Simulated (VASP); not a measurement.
# Ga8Sb5As3 (R3m) in VASP: single point with PBEsol

Aim: the single point of Ga8Sb5As3 with PBEsol.

Everything below comes from runs of VASP 6.6.1. Logs are shortened: lines on timing, memory, paths and dates and some standing lists are left out, and cuts for length are marked.

## Step 1: The cell of the first run

Symmetry: R3m, No. 160, trigonal system. The conventional cell has a = 8.406 Å, b = 8.406 Å, c = 20.590 Å, α = 90.00°, β = 90.00°, γ = 120.00°. Within 3.4 Å of Ga (site symmetry m) lie 1 As at 2.57 Å and 3 Sb at 2.57 Å. Within 3.4 Å of Ga (site symmetry 3m) lie 3 As at 2.57 Å and 1 Sb at 2.57 Å. Within 3.4 Å of Ga (site symmetry 3m) lie 4 Sb at 2.57 Å. Ga (site symmetry m) has 2 As at 2.57 Å and 2 Sb at 2.57 Å within 3.4 Å. Within 3.4 Å of As (site symmetry m) lie 4 Ga at 2.57 Å. Within 3.4 Å of Sb (site symmetry 3m) lie 4 Ga at 2.57 Å. Sb (site symmetry 3m) has 4 Ga at 2.57 Å within 3.4 Å. Within 3.4 Å of Sb (site symmetry m) lie 4 Ga at 2.57 Å.

## Step 2: Single point, PBEsol

File INCAR:

```
ALGO = Normal ; EDIFF = 1E-6
ENCUT = 500 ; GGA = PS
GGA_COMPAT = False ; ISIF = 2
ISMEAR = 0 ; LASPH = True
LCHARG = False ; LREAL = False
LWAVE = False ; NBANDS = 86
NELM = 120 ; PREC = Accurate
SIGMA = 0.1
```

File KPOINTS:

```
k-points
0
Gamma
  4 4 4
```

File POSCAR:

```
Ga8Sb5As3
1.0
   -5.9438875000      5.9438875000      0.0000000000
   -5.9438875000      0.0000000000      5.9438875000
    0.0000000000      5.9438875000      5.9438875000
Ga As Sb
8 3 5
Direct
    0.0000000000      0.0000000000      0.0000000000
    0.5000000000      0.0000000000      0.0000000000
    0.0000000000      0.5000000000      0.0000000000
    0.0000000000      0.0000000000      0.5000000000
    0.5000000000      0.5000000000      0.0000000000
    0.5000000000      0.0000000000      0.5000000000
    0.0000000000      0.5000000000      0.5000000000
    0.5000000000      0.5000000000      0.5000000000
    0.8750000000      0.8750000000      0.3750000000
    0.3750000000      0.8750000000      0.3750000000
    0.8750000000      0.3750000000      0.3750000000
    0.8750000000      0.8750000000      0.8750000000
    0.3750000000      0.3750000000      0.3750000000
    0.3750000000      0.8750000000      0.8750000000
    0.8750000000      0.3750000000      0.8750000000
    0.3750000000      0.3750000000      0.8750000000
```

Potentials or basis: VASP PAW PBE potentials, release 64 (Ga_d, As, Sb).

Command:

```sh
$ cat potpaw_PBE.64/Ga_d/POTCAR potpaw_PBE.64/As/POTCAR potpaw_PBE.64/Sb/POTCAR > POTCAR
$ mpirun -np 1 vasp_std > vasp.out
```

OUTCAR:

```text
EDIFF = 1E-6
   ENCUT = 500
   GGA = PS
   ISIF = 2
   ISMEAR = 0
   LASPH = True
   LREAL = False
   NELM = 120
   PREC = Accurate

 ion  position               nearest neighbor table
   1  0.000  0.000  0.000-   9 2.57  12 2.57  15 2.57  14 2.57
   2  0.500  0.000  0.000-  10 2.57  14 2.57  16 2.57  12 2.57
   3  0.000  0.500  0.000-  11 2.57  12 2.57  15 2.57  16 2.57
   4  0.000  0.000  0.500-   9 2.57  11 2.57  12 2.57  10 2.57
   5  0.500  0.500  0.000-  13 2.57  14 2.57  16 2.57  15 2.57
   6  0.500  0.000  0.500-  10 2.57  13 2.57  14 2.57   9 2.57
[... 8 lines left out ...]
  15  0.875  0.375  0.875-   1 2.57   3 2.57   7 2.57   5 2.57
  16  0.375  0.375  0.875-   2 2.57   5 2.57   8 2.57   3 2.57

  LATTYP: Found a face centered cubic cell.
 ALAT       =    11.8877750000

  Lattice vectors:

 A1 = (  -5.9438875000,   5.9438875000,   0.0000000000)
 A2 = (  -5.9438875000,   0.0000000000,   5.9438875000)
 A3 = (   0.0000000000,   5.9438875000,   5.9438875000)

Analysis of symmetry for initial positions (statically):
=====================================================================
 Subroutine PRICEL returns:
 Original cell was already a primitive cell.

 Routine SETGRP: Setting up the symmetry group for a
 face centered cubic supercell.

 Subroutine GETGRP returns: Found  6 space group operations
 (whereof  2 operations were pure point group operations)
 out of a pool of 48 trial point group operations.

The static configuration has the point symmetry C_1h.
 The point group associated with its full space group is C_3v.

Analysis of symmetry for dynamics (positions and initial velocities):
=====================================================================
 Subroutine PRICEL returns:
 Original cell was already a primitive cell.

 Routine SETGRP: Setting up the symmetry group for a
 face centered cubic supercell.

 Subroutine GETGRP returns: Found  6 space group operations
 (whereof  2 operations were pure point group operations)
 out of a pool of 48 trial point group operations.

The dynamic configuration has the point symmetry C_1h.
 The point group associated with its full space group is C_3v.

[... 113 lines left out ...]
   NELM   =    120;   NELMIN=  2; NELMDL= -5     # of ELM steps
   EDIFF  = 0.1E-05   stopping-criterion for ELM
   LREAL  =      F    real-space projection
   EDIFFG = 0.1E-04   stopping-criterion for IOM
   NSW    =      0    number of steps for IOM
   IBRION =     -1    ionic relax: 0-MD 1-quasi-New 2-CG
   NFREE  =      0    steps in history (QN), initial steepest desc. (CG)
   ISIF   =      2    stress and relaxation
   ISYM   =      2    0-nonsym 1-usesym 2-fastsym
   POTIM  = 0.5000    time-step for ionic-motion
   TEBEG  =    0.0;   TEEND  =   0.0 temperature during run
   PSTRESS=    0.0 pullay stress
   NELECT =     144.0000    total number of electrons
   NUPDOWN=      -1.0000    fix difference up-down
   EMIN   =  10.00;   EMAX   =-10.00  energy-range for DOS
   EFERMI =   0.00;   METHOD = LEGACY
   ISMEAR =     0;   SIGMA  =   0.10  broadening in eV -4-tet -1-fermi 0-gaus
   EFERMI_NEDOS =   21; number of points for ismear=-14 and -15
   IALGO  =     38    algorithm
   IMIX   =      4    mixing-type and parameters
     AMIX     =   0.40;   BMIX     =  1.00
     AMIX_MAG =   1.60;   BMIX_MAG =  1.00
  volume/ion in A,a.u.               =      26.25       177.14
  Fermi-wavevector in a.u.,A,eV,Ry     =   1.145817  2.165279 17.863028  1.312896
  Thomas-Fermi vector in A             =   2.282503
   LORBIT       =      0    0 simple, 1 ext, 2 COOP (PROOUT), +10 PAW based schemes
   GGA     = PS    functional components
   LHFCALC =     F    Hartree Fock is set to
   AEXX    =    0.0000 exact exchange contribution
   IVDW    =     0    specifies the selected vdW correction
   LEPSILON=     F    determine dielectric tensor
   LRPA    =     F    only Hartree local field effects (RPA)
 non-spin polarized calculation
 Gauss-broadening in eV      SIGMA  =   0.10
  energy-cutoff  :      500.00
  volume of cell :      419.99
 maximum number of plane-waves:     10777
 NGX is ok and might be reduce to    64

 number of electron     144.0000115 magnetization

 Free energy of the ion-electron system (eV)
  ---------------------------------------------------
  ext. energy  EPLUGINS =         0.00000000
  ---------------------------------------------------
  free energy    TOTEN  =       -67.10787974 eV

  energy without entropy =      -67.10548287  energy(sigma->0) =      -67.10668131

 E-fermi :   4.5089     XC(G=0):  -9.4512

 val. band max:        4.4846454849   @ k =   0.0000   0.0000   0.0000
 cond. band min:       4.8099258028   @ k =   0.0000   0.0000   0.0000
 fundamental gap:      0.3252803179
 Fermi energy:         4.5089001759

 k-point     1 :       0.0000    0.0000    0.0000
  band No.  band energies     occupation
      1     -10.5700      2.00000
      2     -10.5700      2.00000
      3     -10.5687      2.00000
      4     -10.5451      2.00000
      5     -10.5212      2.00000
      6     -10.5141      2.00000
[... 1120 lines left out ...]
     83       7.6727      0.00000
     84       7.7940      0.00000
 [bands above 84 left out]

------------------------ aborting loop because EDIFF is reached ----------------------------------------

  FORCE on cell =-STRESS in cart. coord.  units (eV):
  Direction    XX          YY          ZZ          XY          YZ          ZX
  --------------------------------------------------------------------------------------
  -------------------------------------------------------------------------------------
  Total        1.7614686      1.7614686      1.7614686     -0.0767636     -0.0767636     -0.0767636
  in kB        6.7196049      6.7196049      6.7196049     -0.2928360     -0.2928360     -0.2928360
  external PRESSURE =       6.7196049 kB  Pullay stress =       0.0000000 kB

 VOLUME and BASIS-vectors are now :
 -----------------------------------------------------------------------------
  energy-cutoff  :      500.00
  volume of cell :      419.99
      direct lattice vectors                 reciprocal lattice vectors
    -5.943887500  5.943887500  0.000000000    -0.084120031  0.084120031 -0.084120031
    -5.943887500  0.000000000  5.943887500    -0.084120031 -0.084120031  0.084120031
     0.000000000  5.943887500  5.943887500     0.084120031  0.084120031  0.084120031

 POSITION                                       TOTAL-FORCE (eV/Angst)
 -----------------------------------------------------------------------------------
      0.00000      0.00000      0.00000         0.568322      0.566640      0.566640
     -2.97194      2.97194      0.00000         0.566640      0.568322      0.566640
     -2.97194      0.00000      2.97194         0.566640      0.566640      0.568322
      0.00000      2.97194      2.97194        -0.590336     -0.590336     -0.590336
     -5.94389      2.97194      2.97194         0.001777      0.001777      0.001777
     -2.97194      5.94389      2.97194        -0.001461     -0.001461     -1.156873
[... 8 lines left out ...]
     -7.42986     10.40180      7.42986         0.082353      0.000208      0.082353
     -4.45792      7.42986      7.42986         0.000208      0.082353      0.082353
 -----------------------------------------------------------------------------------
    total drift:                               -0.000118     -0.000127     -0.000127

  FREE ENERGIE OF THE ION-ELECTRON SYSTEM (eV)
  ---------------------------------------------------
  free  energy   TOTEN  =       -67.1078797449 eV

  energy  without entropy=      -67.1054828677  energy(sigma->0) =      -67.10668131
```

stdout:

```text
POSCAR found type information on POSCAR GaAsSb
 POSCAR found :  3 types and      16 ions
 scaLAPACK will be used
 -----------------------------------------------------------------------------
|                                                                             |
|                                                                             |
|     You enforced a specific xc type in the INCAR file but a different       |
|     I HOPE YOU KNOW WHAT YOU ARE DOING!                                     |
|                                                                             |
 -----------------------------------------------------------------------------

 LDA part: xc-table for (Slater+PW92), standard interpolation
 POSCAR, INCAR and KPOINTS ok, starting setup
 FFT: planning ... GRIDC
 FFT: planning ... GRID_SOFT
 FFT: planning ... GRID
 WAVECAR not read
 entering main loop
```

It took 15 min on 1 thread of Oxide Virtual Turin-like, shared host; peak memory 0.76 GiB.

Results:

| Item | Value |
| --- | --- |
| Free energy | -67.1079 eV |
| Pressure | 0.7 GPa |
| Largest force | 1.157 eV/Å |
| Band gap on the k mesh | zero (filled and empty bands touch) |

Forces in eV/Å, atoms in the order of the input:
```
Ga   0.568  0.567  0.567
Ga   0.567  0.568  0.567
Ga   0.567  0.567  0.568
Ga  -0.590 -0.590 -0.590
Ga   0.002  0.002  0.002
Ga  -0.001 -0.001 -1.157
Ga  -0.001 -1.157 -0.001
Ga  -1.157 -0.001 -0.001
As  -0.001 -0.058 -0.058
As  -0.058 -0.001 -0.058
As  -0.058 -0.058 -0.001
Sb   0.086  0.086  0.086
Sb  -0.087 -0.087 -0.087
Sb   0.082  0.082  0.000
Sb   0.082  0.000  0.082
Sb   0.000  0.082  0.082
```

Caveat: semilocal functionals underestimate gaps, and a narrow one can read as zero; the PAW data sets were made with another functional, which shifts forces and pressure a little; spin-orbit coupling is left out, which moves the levels of the heavy elements.

The gap in the log of VASP goes by the Fermi energy; the results here count the filled bands.